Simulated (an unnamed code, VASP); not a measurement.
Si in VASP and in the unnamed code

```
Si
1.0
     3.76900    0.00000    0.00000
    -1.88450    3.26405    0.00000
     0.00000    0.00000   28.00000
Si
2
Direct
  0.33333 0.66667 0.50511
  0.66667 0.33333 0.49489
```

Alike in both runs: task single point; functional LDA; k mesh 15 × 15 × 1; occupations gaussian, width 0.1 eV; no spin polarisation.

|  | VASP | unnamed code |
| --- | --- | --- |
| version | VASP 6.6.1 | unnamed code |
| potentials or method | VASP PAW LDA potentials, release 64 (Si), cutoff 520 eV | scalar-relativistic, plane waves, PAW |
| valence electrons in the cell | 8 | 8 |

|  | VASP | unnamed code | unnamed code less VASP |
| --- | --- | --- | --- |
| gap on the k mesh at the Fermi level (eV) | none | none | - |
| rms of the force components (eV/Å) | 0.145 | 0.145 | -0.0005 |

LDA's correlation is that of Perdew and Zunger in VASP and of Perdew and Wang (1992) in the unnamed code. Atom by atom the forces differ by 0.001 eV/Å (rms over components). A gap of «none» marks a metal or a gap that the smearing closes.

Time and hardware:

- unnamed code: 5.5 s of wall time on 1 thread of an Arm Neoverse V1, started by `dft run input.yaml --threads 1 --pin off --max-ram 3072MiB --backend cpu --events-out ev --progress --plain --runs-dir out`.

Each run was timed once on a shared host, so it is rough. A run may also have computed things that aren't shown. The unnamed code was a development build.
